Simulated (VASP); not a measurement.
Write the native input for VASP 6.6.1 that does the following.

| Quantity | Value |
| --- | --- |
| Task | single point |
| Functional | PBE |
| Potentials or basis | VASP PAW PBE potentials, release 64 (Y_sv) |
| Cutoff | 520 eV |
| k mesh | 11 × 11 × 11 |
| Occupations | fermi-dirac, width 0.1 eV |
| Spin | no spin polarisation |
| Dipole correction | no |
| Further INCAR settings | ALGO = Normal; EDIFF = 1e-06; NBANDS = 18 |

The structure of Y lies in POSCAR:

```
Y
1.0
    0.0000000000      3.3469928178      3.3469928178
    3.3469928178      0.0000000000      3.3469928178
    3.3469928178      3.3469928178      0.0000000000
Y
2
Direct
   -0.1250000000     -0.1250000000     -0.1250000000
    0.1250000000      0.1250000000      0.1250000000
```

This isn't the form of Y at room conditions, which is hcp.

The input as run:

INCAR

```
SYSTEM = Y
  PREC = Accurate
  ENCUT = 520
  EDIFF = 1E-6
  ISMEAR = -1
  SIGMA = 0.1
  LREAL = .False.
  LASPH = .True.
  NELM = 100
  ALGO = Normal
  ISIF = 2
  LWAVE = .False.
  LCHARG = .False.
  GGA = PE
  NBANDS = 18
```

KPOINTS

```
regular mesh
0
Gamma
  11 11 11
  0 0 0
```

Potentials or basis: VASP PAW PBE potentials, release 64 (Y_sv).

Command:

```console
$ cat potpaw_PBE.64/Y_sv/POTCAR > POTCAR
$ mpirun -np 1 vasp_std > vasp.out
```

Results of the run:

```json
{"Pressure": "2.4 GPa", "Band gap on the k mesh": "zero (bands 11 and 12 overlap by 0.83 eV)"}
```

It took 64 s on 1 thread of Intel Xeon 8481C, on a shared host, peak memory 0.25 GiB.
